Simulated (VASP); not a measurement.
# Rh in VASP: single point with r2SCAN+rVV10

Aim: the single point of Rh with r2SCAN+rVV10.

Program: VASP 6.6.1. These are calculated values, not measurements. Logs are shortened: lines on timing, memory, paths and dates and some standing lists are left out, and cuts for length are marked.

## 1. The cell of the first run

The cell holds a slab with vacuum, 4 atoms: a = 2.696 Å, b = 2.696 Å, c = 27.249 Å, α = 90.00°, β = 90.00°, γ = 120.00°.

## 2. Single point, r2SCAN+rVV10

POSCAR reads:

```
Rh
1.0
    2.6958972193      0.0000000000      0.0000000000
   -1.3479486097      2.3347154779      0.0000000000
    0.0000000000      0.0000000000     27.2494191136
Rh
4
Direct
    0.3333333333      0.6666666667      0.5304471531
    0.0000000000      1.0000000000      0.6119104916
    0.6666666667      0.3333333333      0.6911014747
    0.3333333333      0.6666666667      0.7694781731
```

INCAR.step1 reads:

```
SYSTEM = Rh
PREC = Accurate ; ENCUT = 440
ISMEAR = 1 ; SIGMA = 0.1
LREAL = .False. ; LASPH = .True.
NELM = 120 ; LDIPOL = .True.
IDIPOL = 3 ; DIPOL = 0.5 0.5 0.651
NBANDS = 38 ; GGA = PE
ALGO = Normal ; EDIFF = 1E-5
LWAVE = .True. ; LCHARG = .False.
GGA_COMPAT = .False. ; NELMDL = -8
```

INCAR.step2 reads:

```
SYSTEM = Rh
PREC = Accurate ; ENCUT = 440
EDIFF = 1E-6 ; ISMEAR = 1
SIGMA = 0.1 ; LREAL = .False.
LASPH = .True. ; NELM = 120
ALGO = Normal ; ISIF = 2
LWAVE = .False. ; LCHARG = .False.
LDIPOL = .True. ; IDIPOL = 3
DIPOL = 0.5 0.5 0.651 ; METAGGA = R2SCAN
LMIXTAU = .True. ; LUSE_VDW = .True.
IVDW_NL = 2 ; BPARAM = 11.95
CPARAM = 0.0093 ; NBANDS = 38
ISTART = 1 ; GGA_COMPAT = .False.
```

KPOINTS reads:

```
regular mesh
0
Gamma
  18 18 1
  0 0 0
```

Potentials or basis: VASP PAW PBE potentials, release 64 (Rh_pv).

Command:

```bash
cat potpaw_PBE.64/Rh_pv/POTCAR > POTCAR
cp INCAR.step1 INCAR
mpirun -np 1 vasp_std > vasp.out
cp INCAR.step2 INCAR
mpirun -np 1 vasp_std > vasp.out
```

OUTCAR:

```text
SYSTEM = Rh
   PREC = Accurate
   ENCUT = 440
   EDIFF = 1E-6
   ISMEAR = 1
   LREAL = .False.
   LASPH = .True.
   NELM = 120
   ISIF = 2
   METAGGA = R2SCAN
   IVDW_NL = 2
   BPARAM = 11.95
   ISTART = 1

 ion  position               nearest neighbor table
   1  0.333  0.667  0.530-   2 2.71   2 2.71   2 2.71
   2  0.000  0.000  0.612-   3 2.66   3 2.66   3 2.66   1 2.71   1 2.71   1 2.71
   3  0.667  0.333  0.691-   4 2.64   4 2.64   4 2.64   2 2.66   2 2.66   2 2.66
   4  0.333  0.667  0.769-   3 2.64   3 2.64   3 2.64

  LATTYP: Found a hexagonal cell.
 ALAT       =     2.6958972193
 C/A-ratio  =    10.1077366446

  Lattice vectors:

 A1 = (   2.6958972193,   0.0000000000,   0.0000000000)
 A2 = (  -1.3479486097,   2.3347154779,   0.0000000000)
 A3 = (   0.0000000000,   0.0000000000,  27.2494191136)

Analysis of symmetry for initial positions (statically):
=====================================================================
 Subroutine PRICEL returns:
 Original cell was already a primitive cell.

 Routine SETGRP: Setting up the symmetry group for a
 hexagonal supercell.

 Subroutine GETGRP returns: Found  6 space group operations
 (whereof  6 operations were pure point group operations)
 out of a pool of 24 trial point group operations.

The static configuration has the point symmetry C_3v.

Analysis of symmetry for dynamics (positions and initial velocities):
=====================================================================
 Subroutine PRICEL returns:
 Original cell was already a primitive cell.

 Routine SETGRP: Setting up the symmetry group for a
 hexagonal supercell.

 Subroutine GETGRP returns: Found  6 space group operations
 (whereof  6 operations were pure point group operations)
 out of a pool of 24 trial point group operations.

The dynamic configuration has the point symmetry C_3v.

 Subroutine INISYM returns: Found  6 space group operations
 (whereof  6 operations are pure point group operations),
 and found     1 'primitive' translations

----------------------------------------------------------------------------------------

                                     Primitive cell

  volume of cell :     171.5120

  direct lattice vectors                    reciprocal lattice vectors
     2.695897219  0.000000000  0.000000000     0.370934023  0.214158858  0.000000000
    -1.347948610  2.334715478  0.000000000     0.000000000  0.428317716  0.000000000
     0.000000000  0.000000000 27.249419114     0.000000000  0.000000000  0.036698030

  length of vectors
     2.695897219  2.695897219 27.249419114     0.428317716  0.428317716  0.036698030

  position of ions in fractional coordinates (direct lattice)
     0.333333333  0.666666667  0.530447153
     0.000000000  0.000000000  0.611910492
     0.666666667  0.333333333  0.691101475
     0.333333333  0.666666667  0.769478173

  ion indices of the primitive-cell ions
   primitive index   ion index
                 1           1
                 2           2
                 3           3
                 4           4

----------------------------------------------------------------------------------------

 KPOINTS: regular mesh

Automatic generation of k-mesh.
 Grid dimensions read from file:
 generate k-points for:   18   18    1

 Generating k-lattice:

  Cartesian coordinates                     Fractional coordinates (reciprocal lattice)
     0.020607446  0.011897714  0.000000000     0.055555556  0.000000000  0.000000000
     0.000000000  0.023795429  0.000000000     0.000000000  0.055555556  0.000000000
     0.000000000  0.000000000  0.036698030     0.000000000  0.000000000  1.000000000

  Length of vectors
     0.023795429  0.023795429  0.036698030

  Shift w.r.t. Gamma in fractional coordinates (k-lattice)
     0.000000000  0.000000000  0.000000000

 Subroutine IBZKPT returns following result:
 ===========================================

 Found     37 irreducible k-points:

 Following reciprocal coordinates:
            Coordinates               Weight
  0.000000  0.000000  0.000000      1.000000
  0.055556  0.000000  0.000000      6.000000
  0.111111  0.000000  0.000000      6.000000
  0.166667  0.000000  0.000000      6.000000
  0.222222 -0.000000  0.000000      6.000000
  0.277778 -0.000000  0.000000      6.000000
[... 16 lines left out ...]
  0.333333  0.111111  0.000000     12.000000
  0.388889  0.111111  0.000000     12.000000
 [... further k-points ...]
   k-points           NKPTS =     37   k-points in BZ     NKDIM =     37   number of bands    NBANDS=     38
   number of dos      NEDOS =    301   number of ions     NIONS =      4
   total plane-waves  NPLWV =  62208
   dimension x,y,z NGX =    18 NGY =   18 NGZ =  192
   dimension x,y,z NGXF=    36 NGYF=   36 NGZF=  384
   ions per type =               4
   NGX,Y,Z   is equivalent  to a cutoff of  11.10, 11.10, 11.71 a.u.
   NGXF,Y,Z  is equivalent  to a cutoff of  22.20, 22.20, 23.43 a.u.
 SYSTEM =  Rh
   PREC   = accura    normal or accurate (medium, high low for compatibility)
   ISTART =      1    job   : 0-new  1-cont  2-samecut
   ICHARG =      0    charge: 1-file 2-atom 10-const
   ISPIN  =      1    spin polarized calculation?
   LNONCOLLINEAR =      F non collinear calculations
   LSORBIT =      F    spin-orbit coupling
   LASPH  =      T    aspherical Exc in radial PAW
   ENCUT  =  440.0 eV  32.34 Ry    5.69 a.u.   4.61  4.61 46.61*2*pi/ulx,y,z
   NELM   =    120;   NELMIN=  2; NELMDL=  0     # of ELM steps
   EDIFF  = 0.1E-05   stopping-criterion for ELM
   LREAL  =      F    real-space projection
   EDIFFG = 0.1E-04   stopping-criterion for IOM
   NSW    =      0    number of steps for IOM
   IBRION =     -1    ionic relax: 0-MD 1-quasi-New 2-CG
   NFREE  =      0    steps in history (QN), initial steepest desc. (CG)
   ISIF   =      2    stress and relaxation
   ISYM   =      2    0-nonsym 1-usesym 2-fastsym
   POTIM  = 0.5000    time-step for ionic-motion
   TEBEG  =    0.0;   TEEND  =   0.0 temperature during run
   PSTRESS=    0.0 pullay stress
   NELECT =      60.0000    total number of electrons
   NUPDOWN=      -1.0000    fix difference up-down
   EMIN   =  10.00;   EMAX   =-10.00  energy-range for DOS
   EFERMI =   0.00;   METHOD = LEGACY
   ISMEAR =     1;   SIGMA  =   0.10  broadening in eV -4-tet -1-fermi 0-gaus
   EFERMI_NEDOS =   21; number of points for ismear=-14 and -15
   IALGO  =     38    algorithm
   IMIX   =      4    mixing-type and parameters
     AMIX     =   0.40;   BMIX     =  1.00
     AMIX_MAG =   1.60;   BMIX_MAG =  1.00
  volume/ion in A,a.u.               =      42.88       289.36
  Fermi-wavevector in a.u.,A,eV,Ry     =   1.153525  2.179846 18.104188  1.330620
  Thomas-Fermi vector in A             =   2.290168
   LORBIT       =      0    0 simple, 1 ext, 2 COOP (PROOUT), +10 PAW based schemes
   METAGGA = R2SCAN    functional components
   LHFCALC =     F    Hartree Fock is set to
   AEXX    =    0.0000 exact exchange contribution
   IVDW_NL    =     2    kernel type
   BPARAM     =11.9500
   IVDW    =     0    specifies the selected vdW correction
   LEPSILON=     F    determine dielectric tensor
   LRPA    =     F    only Hartree local field effects (RPA)
 non-spin polarized calculation
 Methfessel and Paxton  Order N= 1 SIGMA  =   0.10
  energy-cutoff  :      440.00
  volume of cell :      171.51
 maximum number of plane-waves:      3638
   NGX =  9   NGY =  9   NGZ = 93

 dipolmoment           0.000000      0.000000      0.004504 electrons x Angstroem

 number of electron      60.0000019 magnetization

 dipolmoment           0.000000      0.000000     -0.001174 electrons x Angstroem

 Free energy of the ion-electron system (eV)
  ---------------------------------------------------
  ext. energy  EPLUGINS =         0.00000000
  ---------------------------------------------------
  free energy    TOTEN  =       -93.27457081 eV

  energy without entropy =      -93.27603739  energy(sigma->0) =      -93.27505967

 E-fermi :   0.2289     XC(G=0):  -5.5246

 val. band max:        0.1952789635   @ k =   0.0556   0.0000   0.0000
 cond. band min:       0.2451740050   @ k =   0.3889   0.0556   0.0000
 fundamental gap:      0.0498950415
 Fermi energy:         0.2288524161

 k-point     1 :       0.0000    0.0000    0.0000
  band No.  band energies     occupation
      1     -48.3797      2.00000
      2     -47.9602      2.00000
      3     -47.7763      2.00000
      4     -47.7763      2.00000
      5     -47.6837      2.00000
      6     -47.6837      2.00000
[... 30 lines left out ...]
     37       1.4165     -0.00000
     38       5.4278      0.00000

 k-point     2 :       0.0556    0.0000    0.0000
  band No.  band energies     occupation
      1     -48.3744      2.00000
      2     -47.9632      2.00000
      3     -47.7912      2.00000
      4     -47.7813      2.00000
      5     -47.7025      2.00000
      6     -47.6875      2.00000
[... 30 lines left out ...]
     37       2.0839     -0.00000
     38       5.5202      0.00000

 k-point     3 :       0.1111    0.0000    0.0000
  band No.  band energies     occupation
      1     -48.3590      2.00000
      2     -47.9760      2.00000
      3     -47.8300      2.00000
      4     -47.7955      2.00000
      5     -47.7546      2.00000
      6     -47.6985      2.00000
[... 30 lines left out ...]
     37       3.0702      0.00000
     38       5.7954      0.00000

 k-point     4 :       0.1667    0.0000    0.0000
  band No.  band energies     occupation
      1     -48.3360      2.00000
      2     -48.0127      2.00000
      3     -47.8771      2.00000
      4     -47.8273      2.00000
      5     -47.8171      2.00000
      6     -47.7154      2.00000
[... 30 lines left out ...]
     37       4.0902      0.00000
     38       6.2367      0.00000
[... 703 lines left out ...]
      4     -47.9472      2.00000
      5     -47.9029      2.00000
      6     -47.8172      2.00000
[... 30 lines left out ...]
     37       7.3976      0.00000
     38       8.6153      0.00000

 k-point    23 :       0.3333    0.1111    0.0000
  band No.  band energies     occupation
      1     -48.3290      2.00000
      2     -48.2921      2.00000
      3     -48.0993      2.00000
      4     -47.9795      2.00000
      5     -47.9184      2.00000
      6     -47.8389      2.00000
[... 30 lines left out ...]
     37       8.3517      0.00000
     38       9.3226      0.00000

 k-point    24 :       0.3889    0.1111    0.0000
  band No.  band energies     occupation
      1     -48.3701      2.00000
      2     -48.3168      2.00000
      3     -48.0971      2.00000
      4     -48.0022      2.00000
      5     -47.9294      2.00000
      6     -47.8539      2.00000
[... 30 lines left out ...]
     37       8.7054      0.00000
     38       8.7766      0.00000

 [... further k-points ...]

------------------------ aborting loop because EDIFF is reached ----------------------------------------

 vacuum level on the upper side and lower side of the slab       (xc-potential included)         0.052         0.039

  FORCE on cell =-STRESS in cart. coord.  units (eV):
  Direction    XX          YY          ZZ          XY          YZ          ZX
  --------------------------------------------------------------------------------------
  -------------------------------------------------------------------------------------
  Total       -3.7404302     -3.7404302     -1.1524203      0.0000000      0.0000000     -0.0000000
  in kB      -34.9411822    -34.9411822    -10.7653199      0.0000000      0.0000000     -0.0000000
  external PRESSURE =     -26.8825614 kB  Pullay stress =       0.0000000 kB

 VOLUME and BASIS-vectors are now :
 -----------------------------------------------------------------------------
  energy-cutoff  :      440.00
  volume of cell :      171.51
      direct lattice vectors                 reciprocal lattice vectors
     2.695897219  0.000000000  0.000000000     0.370934023  0.214158858  0.000000000
    -1.347948610  2.334715478  0.000000000     0.000000000  0.428317716  0.000000000
     0.000000000  0.000000000 27.249419114     0.000000000  0.000000000  0.036698030

 POSITION                                       TOTAL-FORCE (eV/Angst)
 -----------------------------------------------------------------------------------
     -0.00000      1.55648     14.45438         0.000000      0.000000      0.461858
      0.00000      0.00000     16.67421        -0.000000     -0.000000     -0.257816
      1.34795      0.77824     18.83211        -0.000000     -0.000000     -0.412645
     -0.00000      1.55648     20.96783         0.000000     -0.000000      0.208603
 -----------------------------------------------------------------------------------
    total drift:                                0.000000     -0.000000     -0.000230

  FREE ENERGIE OF THE ION-ELECTRON SYSTEM (eV)
  ---------------------------------------------------
  free  energy   TOTEN  =       -93.2745708083 eV

  energy  without entropy=      -93.2760373891  energy(sigma->0) =      -93.27505967

 vacuum level on the upper side and lower side of the slab         5.522         5.522
```

Run time: 25 min. Hardware: 1 thread of Oxide Virtual Turin-like, shared host; peak memory 0.51 GiB.

Results:

| Quantity | Value |
| --- | --- |
| Free energy | -93.2746 eV |
| Largest force | 0.462 eV/Å |
| Band gap on the k mesh | zero (bands 30 and 31 overlap by 1.67 eV) |

Forces in eV/Å, atoms in the order of the input:
```
Rh   0.000  0.000  0.462
Rh   0.000  0.000 -0.258
Rh   0.000  0.000 -0.413
Rh   0.000  0.000  0.209
```

Caveat: the PAW data sets were made with another functional, which shifts forces and pressure a little.

The gap in the log of VASP goes by the Fermi energy; the results here count the filled bands.